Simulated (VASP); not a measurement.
# Zr in VASP: further runs

The runs below take Zr through single point, with LDA.

Everything below comes from runs of VASP 6.6.1. Logs are shortened: lines on timing, memory, paths and dates and some standing lists are left out, and cuts for length are marked.

## (1) The cell of the first run

The cell holds a slab with vacuum, 4 atoms: a = 3.144 Å, b = 3.144 Å, c = 23.640 Å, α = 90.00°, β = 90.00°, γ = 120.00°.

## (2) Single point, LDA

INCAR reads:

```
SYSTEM = Zr
ALGO     = Normal         ! electronic algorithm
DIPOL    = 0.5 0.5 0.500
EDIFF    = 1E-7           ! SCF threshold, eV
ENCUT    = 520            ! plane-wave cutoff, eV
GGA      = CA             ! functional
IDIPOL   = 3            
ISIF     = 2              ! what is computed and relaxed
ISMEAR   = -1             ! smearing method
LASPH    = .True.         ! aspherical terms in the spheres
LCHARG   = .True.         ! write CHGCAR
LDIPOL   = .True.       
LELF     = .True.         ! ELF
LREAL    = .False.        ! projectors in reciprocal space
LVACPOTAV= .True.       
LVHAR    = .True.       
LWAVE    = .False.        ! write WAVECAR
NBANDS   = 32             ! bands
NELM     = 60             ! most SCF steps
PREC     = Accurate       ! precision mode
SIGMA    = 0.1            ! smearing width, eV
```

KPOINTS reads:

```
k-points
0
Gamma
  15 15 1
  0 0 0
```

POSCAR reads:

```
Zr
1.0
    3.1435815864      0.0000000000      0.0000000000
   -1.5717907932      2.7224215127      0.0000000000
    0.0000000000      0.0000000000     23.6400000000
Zr
4
Direct
    0.8333333333      0.1666666667      0.3425202861
    0.1666666667      0.8333333333      0.4444942213
    0.8333333333      0.1666666667      0.5555057847
    0.1666666667      0.8333333333      0.6574797078
```

Potentials or basis: VASP PAW LDA potentials, release 64 (Zr_sv).

Launch:

```console
$ cat potpaw_LDA.64/Zr_sv/POTCAR > POTCAR
$ mpirun -np 1 vasp_std > vasp.out
```

OUTCAR:

```text
SYSTEM = Zr
   EDIFF = 1E-7
   ENCUT = 520
   GGA = CA
   ISIF = 2
   ISMEAR = -1
   LASPH = .True.
   LREAL = .False.
   NELM = 60
   PREC = Accurate

 ion  position               nearest neighbor table
   1  0.833  0.167  0.343-   2 3.02   2 3.02   2 3.02
   2  0.167  0.833  0.444-   1 3.02   1 3.02   1 3.02   3 3.19   3 3.19   3 3.19
   3  0.833  0.167  0.556-   4 3.02   4 3.02   4 3.02   2 3.19   2 3.19   2 3.19
   4  0.167  0.833  0.657-   3 3.02   3 3.02   3 3.02

  LATTYP: Found a hexagonal cell.
 ALAT       =     3.1435815864
 C/A-ratio  =     7.5200847665

  Lattice vectors:

 A1 = (   3.1435815864,   0.0000000000,   0.0000000000)
 A2 = (  -1.5717907932,   2.7224215127,   0.0000000000)
 A3 = (   0.0000000000,   0.0000000000,  23.6400000000)

Analysis of symmetry for initial positions (statically):
=====================================================================
 Subroutine PRICEL returns:
 Original cell was already a primitive cell.

 Routine SETGRP: Setting up the symmetry group for a
 hexagonal supercell.

 Subroutine GETGRP returns: Found 12 space group operations
 (whereof  4 operations were pure point group operations)
 out of a pool of 24 trial point group operations.

The static configuration has the point symmetry C_2h.
 The point group associated with its full space group is D_3d.

Analysis of symmetry for dynamics (positions and initial velocities):
=====================================================================
 Subroutine PRICEL returns:
 Original cell was already a primitive cell.

 Routine SETGRP: Setting up the symmetry group for a
 hexagonal supercell.

 Subroutine GETGRP returns: Found 12 space group operations
 (whereof  4 operations were pure point group operations)
 out of a pool of 24 trial point group operations.

The dynamic configuration has the point symmetry C_2h.
 The point group associated with its full space group is D_3d.

 Subroutine INISYM returns: Found 12 space group operations
 (whereof  4 operations are pure point group operations),
 and found     1 'primitive' translations

----------------------------------------------------------------------------------------

                                     Primitive cell

  volume of cell :     202.3148

  direct lattice vectors                    reciprocal lattice vectors
     3.143581586  0.000000000  0.000000000     0.318108493  0.183660024  0.000000000
    -1.571790793  2.722421513  0.000000000     0.000000000  0.367320048  0.000000000
     0.000000000  0.000000000 23.640000000     0.000000000  0.000000000  0.042301184

  length of vectors
     3.143581586  3.143581586 23.640000000     0.367320048  0.367320048  0.042301184

  position of ions in fractional coordinates (direct lattice)
     0.833333333  0.166666667  0.342520286
     0.166666667  0.833333333  0.444494221
     0.833333333  0.166666667  0.555505785
     0.166666667  0.833333333  0.657479708

  ion indices of the primitive-cell ions
   primitive index   ion index
                 1           1
                 2           2
                 3           3
                 4           4

----------------------------------------------------------------------------------------

 KPOINTS: k-points

Automatic generation of k-mesh.
 Grid dimensions read from file:
 generate k-points for:   15   15    1

 Generating k-lattice:

  Cartesian coordinates                     Fractional coordinates (reciprocal lattice)
     0.021207233  0.012244002  0.000000000     0.066666667  0.000000000  0.000000000
     0.000000000  0.024488003  0.000000000     0.000000000  0.066666667  0.000000000
     0.000000000  0.000000000  0.042301184     0.000000000  0.000000000  1.000000000

  Length of vectors
     0.024488003  0.024488003  0.042301184

  Shift w.r.t. Gamma in fractional coordinates (k-lattice)
     0.000000000  0.000000000  0.000000000

 Subroutine IBZKPT returns following result:
 ===========================================

 Found     27 irreducible k-points:

 Following reciprocal coordinates:
            Coordinates               Weight
  0.000000  0.000000  0.000000      1.000000
  0.066667  0.000000  0.000000      6.000000
  0.133333 -0.000000  0.000000      6.000000
  0.200000  0.000000  0.000000      6.000000
  0.266667 -0.000000  0.000000      6.000000
  0.333333  0.000000  0.000000      6.000000
[... 16 lines left out ...]
  0.333333  0.200000  0.000000     12.000000
  0.400000  0.200000  0.000000      6.000000
 [... further k-points ...]
   k-points           NKPTS =     27   k-points in BZ     NKDIM =     27   number of bands    NBANDS=     32
   number of dos      NEDOS =    301   number of ions     NIONS =      4
   total plane-waves  NPLWV = 103680
   dimension x,y,z NGX =    24 NGY =   24 NGZ =  180
   dimension x,y,z NGXF=    48 NGYF=   48 NGZF=  360
   ions per type =               4
   NGX,Y,Z   is equivalent  to a cutoff of  12.69, 12.69, 12.66 a.u.
   NGXF,Y,Z  is equivalent  to a cutoff of  25.38, 25.38, 25.32 a.u.
 SYSTEM =  Zr
   PREC   = accura    normal or accurate (medium, high low for compatibility)
   ISTART =      0    job   : 0-new  1-cont  2-samecut
   ICHARG =      2    charge: 1-file 2-atom 10-const
   ISPIN  =      1    spin polarized calculation?
   LNONCOLLINEAR =      F non collinear calculations
   LSORBIT =      F    spin-orbit coupling
   LASPH  =      T    aspherical Exc in radial PAW
   ENCUT  =  520.0 eV  38.22 Ry    6.18 a.u.   5.84  5.84 43.95*2*pi/ulx,y,z
   NELM   =     60;   NELMIN=  2; NELMDL= -5     # of ELM steps
   EDIFF  = 0.1E-06   stopping-criterion for ELM
   LREAL  =      F    real-space projection
   EDIFFG = 0.1E-05   stopping-criterion for IOM
   NSW    =      0    number of steps for IOM
   IBRION =     -1    ionic relax: 0-MD 1-quasi-New 2-CG
   NFREE  =      0    steps in history (QN), initial steepest desc. (CG)
   ISIF   =      2    stress and relaxation
   ISYM   =      2    0-nonsym 1-usesym 2-fastsym
   POTIM  = 0.5000    time-step for ionic-motion
   TEBEG  =    0.0;   TEEND  =   0.0 temperature during run
   PSTRESS=    0.0 pullay stress
   NELECT =      48.0000    total number of electrons
   NUPDOWN=      -1.0000    fix difference up-down
   EMIN   =  10.00;   EMAX   =-10.00  energy-range for DOS
   EFERMI =   0.00;   METHOD = LEGACY
   ISMEAR =    -1;   SIGMA  =   0.10  broadening in eV -4-tet -1-fermi 0-gaus
   EFERMI_NEDOS =   21; number of points for ismear=-14 and -15
   IALGO  =     38    algorithm
   IMIX   =      4    mixing-type and parameters
     AMIX     =   0.40;   BMIX     =  1.00
     AMIX_MAG =   1.60;   BMIX_MAG =  1.00
  volume/ion in A,a.u.               =      50.58       341.32
  Fermi-wavevector in a.u.,A,eV,Ry     =   1.013474  1.915189 13.974953  1.027130
  Thomas-Fermi vector in A             =   2.146645
   LORBIT       =      0    0 simple, 1 ext, 2 COOP (PROOUT), +10 PAW based schemes
   GGA     = CA    functional components
   LHFCALC =     F    Hartree Fock is set to
   AEXX    =    0.0000 exact exchange contribution
   IVDW    =     0    specifies the selected vdW correction
   LEPSILON=     F    determine dielectric tensor
   LRPA    =     F    only Hartree local field effects (RPA)
 non-spin polarized calculation
  energy-cutoff  :      520.00
  volume of cell :      202.31
 maximum number of plane-waves:      5480
 NGX is ok and might be reduce to    24

 dipolmoment           0.000000      0.000000     -0.000000 electrons x Angstroem

 number of electron      47.9999999 magnetization

 dipolmoment           0.000000      0.000000      0.000000 electrons x Angstroem

 Free energy of the ion-electron system (eV)
  ---------------------------------------------------
  ext. energy  EPLUGINS =         0.00000000
  ---------------------------------------------------
  free energy    TOTEN  =       -35.30277429 eV

  energy without entropy =      -35.10468081  energy(sigma->0) =      -35.20372755

 E-fermi :   1.6843     XC(G=0):  -5.8512

 val. band max:        1.6771886528   @ k =   0.4000   0.1333   0.0000
 cond. band min:       1.6962378661   @ k =   0.3333   0.0667   0.0000
 fundamental gap:      0.0190492133
 Fermi energy:         1.6842968653

 k-point     1 :       0.0000    0.0000    0.0000
  band No.  band energies     occupation
      1     -46.8871      2.00000
      2     -46.8844      2.00000
      3     -46.5431      2.00000
      4     -46.4685      2.00000
      5     -25.4916      2.00000
      6     -25.3441      2.00000
[... 24 lines left out ...]
     31       3.0535      0.00000
     32       3.0541      0.00000

 k-point     2 :       0.0667    0.0000    0.0000
  band No.  band energies     occupation
      1     -46.8814      2.00000
      2     -46.8788      2.00000
      3     -46.5377      2.00000
      4     -46.4645      2.00000
      5     -25.4781      2.00000
      6     -25.3373      2.00000
[... 24 lines left out ...]
     31       2.9896      0.00000
     32       3.0594      0.00000

 k-point     3 :       0.1333   -0.0000    0.0000
  band No.  band energies     occupation
      1     -46.8652      2.00000
      2     -46.8630      2.00000
      3     -46.5225      2.00000
      4     -46.4532      2.00000
      5     -25.4398      2.00000
      6     -25.3193      2.00000
[... 24 lines left out ...]
     31       3.0452      0.00000
     32       3.0615      0.00000

 k-point     4 :       0.2000    0.0000    0.0000
  band No.  band energies     occupation
      1     -46.8411      2.00000
      2     -46.8395      2.00000
      3     -46.4996      2.00000
      4     -46.4368      2.00000
      5     -25.3846      2.00000
      6     -25.2987      2.00000
[... 654 lines left out ...]
     31       4.2818      0.00000
     32       4.5839      0.00000

 k-point    23 :       0.3333    0.2000    0.0000
  band No.  band energies     occupation
      1     -46.7469      2.00000
      2     -46.7468      2.00000
      3     -46.4019      2.00000
      4     -46.3812      2.00000
      5     -25.4112      2.00000
      6     -25.3893      2.00000
[... 24 lines left out ...]
     31       4.3930      0.00000
     32       5.0696      0.00000

 k-point    24 :       0.4000    0.2000    0.0000
  band No.  band energies     occupation
      1     -46.7422      2.00000
      2     -46.7421      2.00000
      3     -46.3954      2.00000
      4     -46.3798      2.00000
      5     -25.4276      2.00000
      6     -25.4036      2.00000
[... 24 lines left out ...]
     31       4.4781      0.00000
     32       5.4015      0.00000

 [... further k-points ...]

------------------------ aborting loop because EDIFF is reached ----------------------------------------

  FORCE on cell =-STRESS in cart. coord.  units (eV):
  Direction    XX          YY          ZZ          XY          YZ          ZX
  --------------------------------------------------------------------------------------
  -------------------------------------------------------------------------------------
  Total       -1.1642398     -1.1642398      0.0350775      0.0000000     -0.0000000      0.0000000
  in kB       -9.2198836     -9.2198836      0.2777866      0.0000000     -0.0000000      0.0000000
  external PRESSURE =      -6.0539935 kB  Pullay stress =       0.0000000 kB

 VOLUME and BASIS-vectors are now :
 -----------------------------------------------------------------------------
  energy-cutoff  :      520.00
  volume of cell :      202.31
      direct lattice vectors                 reciprocal lattice vectors
     3.143581586  0.000000000  0.000000000     0.318108493  0.183660024  0.000000000
    -1.571790793  2.722421513  0.000000000     0.000000000  0.367320048  0.000000000
     0.000000000  0.000000000 23.640000000     0.000000000  0.000000000  0.042301184

 POSITION                                       TOTAL-FORCE (eV/Angst)
 -----------------------------------------------------------------------------------
      2.35769      0.45374      8.09718         0.000000     -0.000000     -0.008674
     -0.78590      2.26868     10.50784         0.000000      0.000000     -0.000662
      2.35769      0.45374     13.13216        -0.000000      0.000000      0.000662
     -0.78590      2.26868     15.54282        -0.000000      0.000000      0.008674
 -----------------------------------------------------------------------------------
    total drift:                               -0.000001      0.000001      0.000006

  FREE ENERGIE OF THE ION-ELECTRON SYSTEM (eV)
  ---------------------------------------------------
  free  energy   TOTEN  =       -35.3027742853 eV

  energy  without entropy=      -35.1046808051  energy(sigma->0) =      -35.20372755

 vacuum level on the upper side and lower side of the slab         6.137         6.137
```

Wall time 2.7 min (1 thread of AMD EPYC 9R45 (Zen 5), shared host); peak memory 0.28 GiB.

Results:

```
Free energy            : -35.3028 eV
Largest force          : 0.009 eV/Å
Band gap on the k mesh : zero (bands 24 and 25 overlap by 1.35 eV)
```

Forces in eV/Å, atoms in the order of the input:
```
Zr   0.000  0.000 -0.009
Zr   0.000  0.000 -0.001
Zr   0.000  0.000  0.001
Zr   0.000  0.000  0.009
```

## (3) Single point, LDA

INCAR reads:

```
SYSTEM = Zr
ALGO = Normal
DIPOL = 0.5 0.5 0.500
EDIFF = 1E-6
ENCUT = 520
IDIPOL = 3
ISIF = 2
ISMEAR = -1
LASPH = .True.
LCHARG = .False.
LDIPOL = .True.
LREAL = .False.
LWAVE = .False.
NBANDS = 32
NELM = 60
PREC = Accurate
SIGMA = 0.1
```

KPOINTS is that of step 2.

POSCAR is that of step 2.

Potentials or basis: VASP PAW LDA potentials, release 64 (Zr_sv).

Launch:

```console
$ cat potpaw_LDA.64/Zr_sv/POTCAR > POTCAR
$ mpirun -np 1 vasp_std > vasp.out
```

It took 2.9 min on 1 thread of AMD EPYC 9R45 (Zen 5), shared host; peak memory 0.29 GiB.

The run converged. Its results:

| Item | Value |
| --- | --- |
| Free energy | -35.3028 eV |
| Largest force | 0.009 eV/Å |
| Band gap on the k mesh | zero (bands 24 and 25 overlap by 1.35 eV) |

Forces in eV/Å, atoms in the order of the input:
```
Zr   0.000  0.000 -0.009
Zr   0.000  0.000 -0.001
Zr   0.000  0.000  0.001
Zr   0.000  0.000  0.009
```

Levels at points of the mesh, in eV from the Fermi level:
| k point | band 20 | band 21 | band 22 | band 23 | band 24 | band 25 | band 26 | band 27 | band 28 | band 29 |
| --- | --- | --- | --- | --- | --- | --- | --- | --- | --- | --- |
| (0.00, 0.00, 0.00) | -3.20 | -0.34 | -0.01 | 0.62 | 0.75 | 0.75 | 0.83 | 0.83 | 0.89 | 0.98 |
